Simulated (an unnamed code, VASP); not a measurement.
# Sr2AlPtC6N6: VASP beside the unnamed code

```
Sr Al Pt C N
1.0
     0.00000    5.39844    5.39844
     5.39844    0.00000    5.39844
     5.39844    5.39844    0.00000
Sr Al Pt C N
2 1 1 6 6
Direct
  0.25000 0.25000 0.25000
  0.75000 0.75000 0.75000
  0.50000 0.50000 0.50000
  0.00000 0.00000 0.00000
  0.79041 0.20959 0.20959
  0.20959 0.79041 0.20959
  0.20959 0.20959 0.79041
  0.20959 0.79041 0.79041
  0.79041 0.20959 0.79041
  0.79041 0.79041 0.20959
  0.68126 0.31874 0.31874
  0.31874 0.68126 0.31874
  0.31874 0.31874 0.68126
  0.31874 0.68126 0.68126
  0.68126 0.31874 0.68126
  0.68126 0.68126 0.31874
```

Alike in both runs: functional PBE; k mesh 4 × 4 × 4; occupations gaussian, width 0.1 eV; no spin polarisation.

The unnamed code relaxed the structure, and its values are those at the end. VASP's run is a single point on that final structure, the one shown.

|  | VASP | unnamed code |
| --- | --- | --- |
| version | VASP 6.6.1 | unnamed code |
| potentials or method | VASP PAW PBE potentials, release 64 (Sr_sv, Al, Pt_sv_GW, C, N) | scalar-relativistic, plane waves, PAW |
| plane-wave cutoff (eV) | 700 | 420 |
| valence electrons in the cell | 95 | 95 |

```csv
,VASP,unnamed code,unnamed code less VASP
gap on the k mesh at the Fermi level (eV),none,none,-
pressure (GPa),0.3,0.1,-0.21
rms of the force components (eV/Å),0.151,0.018,-0.1330
```

A gap of «none» marks a metal or a gap that the smearing closes. One of these differences is far larger than is usual between the two programs; its cause wasn't traced.

Spin-orbit coupling is off throughout. Noted on VASP's run: the standard files for N, O and F lose accuracy on very short bonds.

Cost of the runs:

|  | VASP | unnamed code |
| --- | --- | --- |
| wall time | not given | 69 s |
| run on | 1 core | 1 thread |
| processor | AMD EPYC 9R45 (Zen 5) | Intel Xeon Platinum 8488C (Sapphire Rapids) |
| launch command | `mpirun -np 1 vasp_std > vasp.out` | `dft run input.yaml --threads 1 --pin off --max-ram 2560MiB --backend cpu --events-out ev --progress --plain --runs-dir out` |

Each time is that of a single run on a host shared with other jobs, which can slow it. The unnamed code's time covers its whole relaxation, of 10 steps. The unnamed code was a development build.
